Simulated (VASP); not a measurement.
# GaP (F-43m) in VASP: notebook

GaP is run at these levels: PBE; tasks: single point.

Program: VASP 6.6.1. These are calculated values, not measurements. Logs are shortened: lines on timing, memory, paths and dates and some standing lists are left out, and cuts for length are marked.

## 1. The cell of the first run

Symmetry: F-43m, No. 216, cubic system. The conventional cell has a = 5.506 Å, b = 5.506 Å, c = 5.506 Å, α = 90.00°, β = 90.00°, γ = 90.00°. Within 3.1 Å of Ga (site symmetry -43m) lie 4 P at 2.38 Å. Within 3.1 Å of P (site symmetry -43m) lie 4 Ga at 2.38 Å.

## 2. Single point, PBE

Contents of INCAR:

```
PREC = Accurate
ENCUT = 500
EDIFF = 1E-6
ISMEAR = 0
SIGMA = 0.02
LREAL = F
LASPH = T
NELM = 120
ALGO = Normal
ISIF = 2
LWAVE = F
LCHARG = F
GGA = PE
NBANDS = 16
GGA_COMPAT = F
```

Contents of KPOINTS:

```
Automatic mesh
0
Gamma
  8 8 8
```

Contents of POSCAR:

```
GaP
1.0
    0.0000000000      2.7530176995      2.7530176995
    2.7530176995      0.0000000000      2.7530176995
    2.7530176995      2.7530176995      0.0000000000
Ga P
1 1
Direct
    0.0000000000      0.0000000000      0.0000000000
    0.2500000000      0.2500000000      0.2500000000
```

Potentials or basis: VASP PAW PBE potentials, release 64 (Ga_d, P).

The run is started by

```sh
$ cat potpaw_PBE.64/Ga_d/POTCAR potpaw_PBE.64/P/POTCAR > POTCAR
$ mpirun -np 1 vasp_std > vasp.out
```

OUTCAR:

```text
PREC = Accurate
   ENCUT = 500
   EDIFF = 1E-6
   ISMEAR = 0
   LREAL = F
   LASPH = T
   NELM = 120
   ISIF = 2
   GGA = PE

 ion  position               nearest neighbor table
   1  0.000  0.000  0.000-   2 2.38   2 2.38   2 2.38   2 2.38
   2  0.250  0.250  0.250-   1 2.38   1 2.38   1 2.38   1 2.38

  LATTYP: Found a face centered cubic cell.
 ALAT       =     5.5060353990

  Lattice vectors:

 A1 = (   0.0000000000,   2.7530176995,   2.7530176995)
 A2 = (   2.7530176995,   0.0000000000,   2.7530176995)
 A3 = (   2.7530176995,   2.7530176995,   0.0000000000)

Analysis of symmetry for initial positions (statically):
=====================================================================
 Subroutine PRICEL returns:
 Original cell was already a primitive cell.

 Routine SETGRP: Setting up the symmetry group for a
 face centered cubic supercell.

 Subroutine GETGRP returns: Found 24 space group operations
 (whereof 24 operations were pure point group operations)
 out of a pool of 48 trial point group operations.

The static configuration has the point symmetry T_d .

Analysis of symmetry for dynamics (positions and initial velocities):
=====================================================================
 Subroutine PRICEL returns:
 Original cell was already a primitive cell.

 Routine SETGRP: Setting up the symmetry group for a
 face centered cubic supercell.

 Subroutine GETGRP returns: Found 24 space group operations
 (whereof 24 operations were pure point group operations)
 out of a pool of 48 trial point group operations.

The dynamic configuration has the point symmetry T_d .

 Subroutine INISYM returns: Found 24 space group operations
 (whereof 24 operations are pure point group operations),
 and found     1 'primitive' translations

----------------------------------------------------------------------------------------

                                     Primitive cell

  volume of cell :      41.7308

  direct lattice vectors                    reciprocal lattice vectors
     0.000000000  2.753017699  2.753017699    -0.181618883  0.181618883  0.181618883
     2.753017699  0.000000000  2.753017699     0.181618883 -0.181618883  0.181618883
     2.753017699  2.753017699  0.000000000     0.181618883  0.181618883 -0.181618883

  length of vectors
     3.893354968  3.893354968  3.893354968     0.314573133  0.314573133  0.314573133

  position of ions in fractional coordinates (direct lattice)
     0.000000000  0.000000000  0.000000000
     0.250000000  0.250000000  0.250000000

[... 76 lines left out ...]
   EDIFF  = 0.1E-05   stopping-criterion for ELM
   LREAL  =      F    real-space projection
   EDIFFG = 0.1E-04   stopping-criterion for IOM
   NSW    =      0    number of steps for IOM
   IBRION =     -1    ionic relax: 0-MD 1-quasi-New 2-CG
   NFREE  =      0    steps in history (QN), initial steepest desc. (CG)
   ISIF   =      2    stress and relaxation
   ISYM   =      2    0-nonsym 1-usesym 2-fastsym
   POTIM  = 0.5000    time-step for ionic-motion
   TEBEG  =    0.0;   TEEND  =   0.0 temperature during run
   PSTRESS=    0.0 pullay stress
   NELECT =      18.0000    total number of electrons
   NUPDOWN=      -1.0000    fix difference up-down
   EMIN   =  10.00;   EMAX   =-10.00  energy-range for DOS
   EFERMI =   0.00;   METHOD = LEGACY
   ISMEAR =     0;   SIGMA  =   0.02  broadening in eV -4-tet -1-fermi 0-gaus
   EFERMI_NEDOS =   21; number of points for ismear=-14 and -15
   IALGO  =     38    algorithm
   IMIX   =      4    mixing-type and parameters
     AMIX     =   0.40;   BMIX     =  1.00
     AMIX_MAG =   1.60;   BMIX_MAG =  1.00
  volume/ion in A,a.u.               =      20.87       140.81
  Fermi-wavevector in a.u.,A,eV,Ry     =   1.236934  2.337467 20.817005  1.530007
  Thomas-Fermi vector in A             =   2.371522
   LORBIT       =      0    0 simple, 1 ext, 2 COOP (PROOUT), +10 PAW based schemes
   GGA     = PE    functional components
   LHFCALC =     F    Hartree Fock is set to
   AEXX    =    0.0000 exact exchange contribution
   IVDW    =     0    specifies the selected vdW correction
   LEPSILON=     F    determine dielectric tensor
   LRPA    =     F    only Hartree local field effects (RPA)
 non-spin polarized calculation
 Gauss-broadening in eV      SIGMA  =   0.02
  energy-cutoff  :      500.00
  volume of cell :       41.73
 maximum number of plane-waves:      1068
   NGX = 15   NGY = 15   NGZ = 15

 number of electron      18.0000009 magnetization

 Free energy of the ion-electron system (eV)
  ---------------------------------------------------
  ext. energy  EPLUGINS =         0.00000000
  ---------------------------------------------------
  free energy    TOTEN  =        -9.12545955 eV

  energy without entropy =       -9.12545955  energy(sigma->0) =       -9.12545955

 E-fermi :   4.5067     XC(G=0):  -9.6951

 val. band max:        4.3468401188   @ k =   0.0000   0.0000   0.0000
 cond. band min:       5.9225674453   @ k =   0.0000   0.0000   0.0000
 fundamental gap:      1.5757273266
 Fermi energy:         4.5066953850

 k-point     1 :       0.0000    0.0000    0.0000
  band No.  band energies     occupation
      1     -10.1561      2.00000
      2     -10.1561      2.00000
      3     -10.1561      2.00000
      4     -10.0654      2.00000
      5     -10.0654      2.00000
      6      -7.9204      2.00000
[... 433 lines left out ...]
      3     -10.1173      2.00000
      4     -10.0698      2.00000
      5     -10.0588      2.00000
      6      -5.5641      2.00000
[... 8 lines left out ...]
     15      16.2399      0.00000
     16      16.6809      0.00000

 [... further k-points ...]

------------------------ aborting loop because EDIFF is reached ----------------------------------------

  FORCE on cell =-STRESS in cart. coord.  units (eV):
  Direction    XX          YY          ZZ          XY          YZ          ZX
  --------------------------------------------------------------------------------------
  -------------------------------------------------------------------------------------
  Total       -0.0198079     -0.0198079     -0.0198079      0.0000000      0.0000000     -0.0000000
  in kB       -0.7604883     -0.7604883     -0.7604883      0.0000000      0.0000000     -0.0000000
  external PRESSURE =      -0.7604883 kB  Pullay stress =       0.0000000 kB

 VOLUME and BASIS-vectors are now :
 -----------------------------------------------------------------------------
  energy-cutoff  :      500.00
  volume of cell :       41.73
      direct lattice vectors                 reciprocal lattice vectors
     0.000000000  2.753017699  2.753017699    -0.181618883  0.181618883  0.181618883
     2.753017699  0.000000000  2.753017699     0.181618883 -0.181618883  0.181618883
     2.753017699  2.753017699  0.000000000     0.181618883  0.181618883 -0.181618883

 POSITION                                       TOTAL-FORCE (eV/Angst)
 -----------------------------------------------------------------------------------
      0.00000      0.00000      0.00000         0.000000     -0.000000     -0.000000
      1.37651      1.37651      1.37651        -0.000000      0.000000      0.000000
 -----------------------------------------------------------------------------------
    total drift:                                0.000001      0.000001      0.000001

  FREE ENERGIE OF THE ION-ELECTRON SYSTEM (eV)
  ---------------------------------------------------
  free  energy   TOTEN  =        -9.1254595542 eV

  energy  without entropy=       -9.1254595542  energy(sigma->0) =       -9.12545955
```

OSZICAR:

```text
N       E                     dE             d eps       ncg     rms          rms(c)
DAV:   1     0.805699404489E+02    0.80570E+02   -0.88266E+03   960   0.160E+03
DAV:   2    -0.291120307584E+01   -0.83481E+02   -0.79682E+02  1048   0.309E+02
DAV:   3    -0.928009801173E+01   -0.63689E+01   -0.63460E+01  1168   0.654E+01
DAV:   4    -0.938425351473E+01   -0.10416E+00   -0.10413E+00  1168   0.908E+00
DAV:   5    -0.938622931274E+01   -0.19758E-02   -0.19757E-02  1160   0.110E+00    0.411E+00
DAV:   6    -0.914936489162E+01    0.23686E+00   -0.37835E-01  1416   0.101E+01    0.270E+00
DAV:   7    -0.912455892834E+01    0.24806E-01   -0.89384E-02  1232   0.196E+00    0.109E+00
DAV:   8    -0.912490263640E+01   -0.34371E-03   -0.12970E-02  1088   0.136E+00    0.174E-01
DAV:   9    -0.912530916691E+01   -0.40653E-03   -0.13179E-03  1208   0.505E-01    0.828E-02
DAV:  10    -0.912538591461E+01   -0.76748E-04   -0.11247E-04  1416   0.109E-01    0.418E-02
DAV:  11    -0.912545992876E+01   -0.74014E-04   -0.10238E-04  1104   0.836E-02    0.507E-03
DAV:  12    -0.912545955418E+01    0.37458E-06   -0.28665E-06  1136   0.216E-02
   1 F= -.91254596E+01 E0= -.91254596E+01  d E =-.119024E-31
```

stdout:

```text
POSCAR found type information on POSCAR GaP
 POSCAR found :  2 types and       2 ions
 scaLAPACK will be used
 LDA part: xc-table for (Slater+PW92), standard interpolation
 POSCAR, INCAR and KPOINTS ok, starting setup
 FFT: planning ... GRIDC
 FFT: planning ... GRID_SOFT
 FFT: planning ... GRID
 WAVECAR not read
 entering main loop
```

Wall time 21 s (1 thread of Intel Xeon 8481C, shared host); peak memory 0.16 GiB.

What came out:

```yaml
Free_energy: -9.1255 eV
Pressure: -0.1 GPa
Band_gap_on_the_k_mesh: 1.58 eV
```

Levels at points of the mesh, in eV from the valence-band top:
| k point | band 5 | band 6 | band 7 | band 8 | band 9 | band 10 | band 11 | band 12 | band 13 | band 14 |
| --- | --- | --- | --- | --- | --- | --- | --- | --- | --- | --- |
| (0.00, 0.00, 0.00) | -14.41 | -12.27 | 0.00 | 0.00 | 0.00 | 1.58 | 3.90 | 3.90 | 3.90 | 8.68 |
| (0.50, 0.00, 0.00) | -14.41 | -10.30 | -6.46 | -1.07 | -1.07 | 1.58 | 4.73 | 4.73 | 8.22 | 10.68 |
| (0.50, 0.50, 0.00) | -14.39 | -9.44 | -6.61 | -2.58 | -2.58 | 1.72 | 1.85 | 10.37 | 10.37 | 10.92 |

## 3. Single point, PBE

Contents of INCAR:

```
PREC = Accurate ; ENCUT = 500
EDIFF = 1E-6 ; ISMEAR = 0
SIGMA = 0.02 ; LREAL = F
LASPH = T ; NELM = 120
ALGO = Normal ; ISIF = 2
LWAVE = F ; LCHARG = F
GGA = PE ; NBANDS = 16
GGA_COMPAT = F
```

Contents of KPOINTS:

```
regular mesh
0
Gamma
  10 10 10
```

POSCAR is that of step 2.

Potentials or basis: VASP PAW PBE potentials, release 64 (Ga_d, P).

The run is started by

```sh
$ cat potpaw_PBE.64/Ga_d/POTCAR potpaw_PBE.64/P/POTCAR > POTCAR
$ mpirun -np 1 vasp_std > vasp.out
```

OUTCAR:

```text
PREC = Accurate
   ENCUT = 500
   EDIFF = 1E-6
   ISMEAR = 0
   LREAL = F
   LASPH = T
   NELM = 120
   ISIF = 2
   GGA = PE

 ion  position               nearest neighbor table
   1  0.000  0.000  0.000-   2 2.38   2 2.38   2 2.38   2 2.38
   2  0.250  0.250  0.250-   1 2.38   1 2.38   1 2.38   1 2.38

  LATTYP: Found a face centered cubic cell.
 ALAT       =     5.5060353990

  Lattice vectors:

 A1 = (   0.0000000000,   2.7530176995,   2.7530176995)
 A2 = (   2.7530176995,   0.0000000000,   2.7530176995)
 A3 = (   2.7530176995,   2.7530176995,   0.0000000000)

Analysis of symmetry for initial positions (statically):
=====================================================================
 Subroutine PRICEL returns:
 Original cell was already a primitive cell.

 Routine SETGRP: Setting up the symmetry group for a
 face centered cubic supercell.

 Subroutine GETGRP returns: Found 24 space group operations
 (whereof 24 operations were pure point group operations)
 out of a pool of 48 trial point group operations.

The static configuration has the point symmetry T_d .

Analysis of symmetry for dynamics (positions and initial velocities):
[... 161 lines left out ...]
 val. band max:        4.3455633592   @ k =   0.0000   0.0000   0.0000
 cond. band min:       5.9216413891   @ k =   0.0000   0.0000   0.0000
 fundamental gap:      1.5760780298
 Fermi energy:         4.4368182993

 k-point     1 :       0.0000    0.0000    0.0000
  band No.  band energies     occupation
      1     -10.1558      2.00000
      2     -10.1558      2.00000
      3     -10.1558      2.00000
      4     -10.0650      2.00000
      5     -10.0650      2.00000
      6      -7.9214      2.00000
[... 433 lines left out ...]
      3     -10.1108      2.00000
      4     -10.0866      2.00000
      5     -10.0502      2.00000
      6      -6.0237      2.00000
[... 8 lines left out ...]
     15      16.0460      0.00000
     16      17.8914      0.00000

 [... further k-points ...]

------------------------ aborting loop because EDIFF is reached ----------------------------------------

  FORCE on cell =-STRESS in cart. coord.  units (eV):
  Direction    XX          YY          ZZ          XY          YZ          ZX
  --------------------------------------------------------------------------------------
  -------------------------------------------------------------------------------------
  Total       -0.0186038     -0.0186038     -0.0186038      0.0000000      0.0000000     -0.0000000
  in kB       -0.7142568     -0.7142568     -0.7142568      0.0000000      0.0000000     -0.0000000
  external PRESSURE =      -0.7142568 kB  Pullay stress =       0.0000000 kB

 VOLUME and BASIS-vectors are now :
 -----------------------------------------------------------------------------
  energy-cutoff  :      500.00
  volume of cell :       41.73
      direct lattice vectors                 reciprocal lattice vectors
     0.000000000  2.753017699  2.753017699    -0.181618883  0.181618883  0.181618883
     2.753017699  0.000000000  2.753017699     0.181618883 -0.181618883  0.181618883
     2.753017699  2.753017699  0.000000000     0.181618883  0.181618883 -0.181618883

 POSITION                                       TOTAL-FORCE (eV/Angst)
 -----------------------------------------------------------------------------------
      0.00000      0.00000      0.00000         0.000000     -0.000000      0.000000
      1.37651      1.37651      1.37651        -0.000000      0.000000     -0.000000
 -----------------------------------------------------------------------------------
    total drift:                                0.000001      0.000001      0.000001

  FREE ENERGIE OF THE ION-ELECTRON SYSTEM (eV)
  ---------------------------------------------------
  free  energy   TOTEN  =        -9.1274798248 eV

  energy  without entropy=       -9.1274798248  energy(sigma->0) =       -9.12747982
```

stdout:

```text
POSCAR found type information on POSCAR GaP
 POSCAR found :  2 types and       2 ions
 scaLAPACK will be used
 LDA part: xc-table for (Slater+PW92), standard interpolation
 POSCAR, INCAR and KPOINTS ok, starting setup
 FFT: planning ... GRIDC
 FFT: planning ... GRID_SOFT
 FFT: planning ... GRID
 WAVECAR not read
 entering main loop
```

Wall time 17 s (1 thread of Intel Xeon 8481C, shared host); peak memory 0.17 GiB.

Results:

| Property | Result |
| --- | --- |
| Free energy | -9.1275 eV |
| Pressure | -0.1 GPa |
| Band gap on the k mesh | 1.58 eV |

Levels at points of the mesh, in eV from the valence-band top:
| k point | band 7 | band 8 | band 9 | band 10 | band 11 | band 12 |
| --- | --- | --- | --- | --- | --- | --- |
| (0.00, 0.00, 0.00) | 0.00 | 0.00 | 0.00 | 1.58 | 3.90 | 3.90 |
| (0.50, 0.00, 0.00) | -6.46 | -1.07 | -1.07 | 1.58 | 4.73 | 4.73 |
| (0.50, 0.50, 0.00) | -6.61 | -2.58 | -2.58 | 1.72 | 1.85 | 10.37 |
